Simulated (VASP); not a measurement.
Set up this calculation in VASP 6.6.1, as the native input.

```yaml
Task: G0W0 quasiparticle levels
Functional: PBEsol
Potentials_or_basis: VASP PAW PBE potentials, release 64 (Al_GW, As_GW)
Cutoff: 500 eV
k_mesh: 6 × 6 × 6
Occupations: gaussian, width 0.01 eV
Spin: no spin polarisation
Dipole_correction: no
GW_scheme: G0W0
GW_iterations: 1
Cutoff_of_the_response_function: 180
Frequency_points: 48
Empty_bands: 249
Further_INCAR_settings: ALGO = EVGW0; EDIFF = 1e-08; NBANDS = 253
```

AlAs (gw):

```
CELL_PARAMETERS angstrom
-0.02309 2.82047 2.82047
2.82047 -0.02309 2.82047
2.82047 2.82047 -0.02309
ATOMIC_POSITIONS crystal
Al 0.99935 0.99935 0.99935
As 0.25065 0.25065 0.25065
```

One way to write it, as run:

POSCAR

```
AlAs
1.0
   -0.0230920272      2.8204720449      2.8204720449
    2.8204720449     -0.0230920272      2.8204720449
    2.8204720449      2.8204720449     -0.0230920272
Al As
1 1
Direct
   -0.0006548779     -0.0006548779     -0.0006548779
    0.2506548779      0.2506548779      0.2506548779
```

INCAR.step1

```
SYSTEM = AlAs
  PREC = Accurate
  ENCUT = 500
  EDIFF = 1E-8
  ISMEAR = 0
  SIGMA = 0.01
  LREAL = .FALSE.
  LASPH = .TRUE.
  NELM = 100
  ALGO = Normal
  LWAVE = .TRUE.
  LCHARG = .FALSE.
  GGA = PS
```

INCAR.step2

```
SYSTEM = AlAs
  PREC = Accurate
  ENCUT = 500
  EDIFF = 1E-8
  ISMEAR = 0
  SIGMA = 0.01
  LREAL = .FALSE.
  LASPH = .TRUE.
  NELM = 1
  ALGO = Exact
  LWAVE = .TRUE.
  LCHARG = .FALSE.
  GGA = PS
  NBANDS = 253
  LOPTICS = .TRUE.
  ISTART = 1
```

INCAR.step3

```
SYSTEM = AlAs
  PREC = Accurate
  ENCUT = 500
  EDIFF = 1E-8
  ISMEAR = 0
  SIGMA = 0.01
  LREAL = .FALSE.
  LASPH = .TRUE.
  ALGO = EVGW0
  LWAVE = .FALSE.
  LCHARG = .FALSE.
  GGA = PS
  NELMGW = 1
  NBANDS = 253
  ENCUTGW = 180.0
  NOMEGA = 48
  PRECFOCK = Fast
  ISTART = 1
  NBANDSGW = 12
```

KPOINTS

```
Automatic mesh
0
G
  6 6 6
  0 0 0
```

Potentials or basis: VASP PAW PBE potentials, release 64 (Al_GW, As_GW).

Command:

```console
$ cat potpaw_PBE.64/Al_GW/POTCAR potpaw_PBE.64/As_GW/POTCAR > POTCAR
$ cp INCAR.step1 INCAR
$ mpirun -np 1 vasp_std > vasp.out
$ cp INCAR.step2 INCAR
$ mpirun -np 1 vasp_std > vasp.out
$ cp INCAR.step3 INCAR
$ mpirun -np 1 vasp_std > vasp.out
```

It gave:

The band gap on the k mesh, mean-field level is 1.24 eV, indirect (least direct gap 1.87 eV). The quasiparticle gap is 1.98 eV and the least direct quasiparticle gap is 2.93 eV.

Caveat: bands, screening cutoff and mesh are small and nothing is extrapolated, so the quasiparticle values aren't converged.

It took 20 min on 1 thread of Intel(R) Xeon(R) 6975P-C (Granite Rapids) (shared host), peak memory 1.6 GiB.
